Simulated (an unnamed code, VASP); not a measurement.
**One calculation of Ir, two programs**

The input INCAR:

```
SYSTEM = Ir
  PREC = Accurate
  ENCUT = 520
  EDIFF = 1E-7
  ISMEAR = 0
  SIGMA = 0.1
  LREAL = .False.
  LASPH = .True.
  NELM = 100
  ALGO = Normal
  ISIF = 2
  LWAVE = .False.
  LCHARG = .False.
  LDIPOL = .True.
  IDIPOL = 3
  DIPOL = 0.5 0.5 0.500
  GGA = PE
  NBANDS = 40
```

File KPOINTS:

```
regular mesh
0
Gamma
  13 13 1
  0 0 0
```

Contents of POSCAR:

```
Ir
1.0
    2.7369673168      0.0000000000      0.0000000000
    0.0000000000      2.7369673168      0.0000000000
    0.0000000000      0.0000000000     26.6119688976
Ir
7
Direct
    0.5000000000      0.5000000000      0.2818280763
    0.0000000000      0.0000000000      0.3545520508
    0.5000000000      0.5000000000      0.4272760254
    0.0000000000      0.0000000000      0.5000000000
    0.5000000000      0.5000000000      0.5727239746
    0.0000000000      0.0000000000      0.6454479492
    0.5000000000      0.5000000000      0.7181719237
```

Input for the unnamed code:

```yaml
crystal:
  lattice:
    - [2.7369673168, 0.0, 0.0]
    - [0.0, 2.7369673168, 0.0]
    - [0.0, 0.0, 26.6119688976]
  atoms:
    - { symbol: Ir, position: [0.5, 0.5, 0.2818280763] }
    - { symbol: Ir, position: [0.0, 0.0, 0.3545520508] }
    - { symbol: Ir, position: [0.5, 0.5, 0.4272760254] }
    - { symbol: Ir, position: [0.0, 0.0, 0.5] }
    - { symbol: Ir, position: [0.5, 0.5, 0.5727239746] }
    - { symbol: Ir, position: [0.0, 0.0, 0.6454479492] }
    - { symbol: Ir, position: [0.5, 0.5, 0.7181719237] }
basis:
  ecutwfc: 420
kpoints:
  mp_grid: { grid: [13, 13, 1] }
hamiltonian:
  xc: pbe
scf:
  occupations: { method: gaussian, width: 0.1 }
output:
  forces: true
  stress: true
  eigenvalues: true
  write_density: true
  write_potential: true
  elf: true
  volumetric_format: npy
efield:
  axis: 3
  dipole_correction: true
  ramp_width: 0.04
```

Alike in both runs: task single point; functional PBE; k mesh 13 × 13 × 1; occupations gaussian, width 0.1 eV; no spin polarisation.

|  | VASP | unnamed code |
| --- | --- | --- |
| version | VASP 6.6.1 | unnamed code |
| potentials or method | VASP PAW PBE potentials, release 64 (Ir) | scalar-relativistic, plane waves, PAW |
| plane-wave cutoff (eV) | 520 | 420 |
| valence electrons in the cell | 63 | 119 |

The unnamed code gave:

| Item | Value |
| --- | --- |
| gap on the k mesh at the Fermi level (eV) | none |
| rms of the force components (eV/Å) | 0.388 |

Question: What did VASP give for the same quantities?

Answer: gap on the k mesh at the Fermi level (eV): none; rms of the force components (eV/Å): 0.380.

Atom by atom the forces differ by 0.011 eV/Å (rms over components). A gap of «none» marks a metal or a gap that the smearing closes. VASP's potentials hold 63 valence electrons a cell and the unnamed code's 119, so a difference there can come from the potentials and not from the codes. The unnamed code's warnings: xc potential rough in thin density.

Spin-orbit coupling is off throughout.

Cost of the runs:

- unnamed code: 29 s of wall time on 2 threads of an Arm Neoverse V1, started by `dft run input.yaml --threads 2 --pin off --max-ram 5120MiB --backend cpu --events-out ev --progress --plain --runs-dir out`.

Each time is that of a single run on a shared host, so it is rough. A run may also have computed things that aren't shown. The unnamed code was a development build. These times show the scale of the cost.
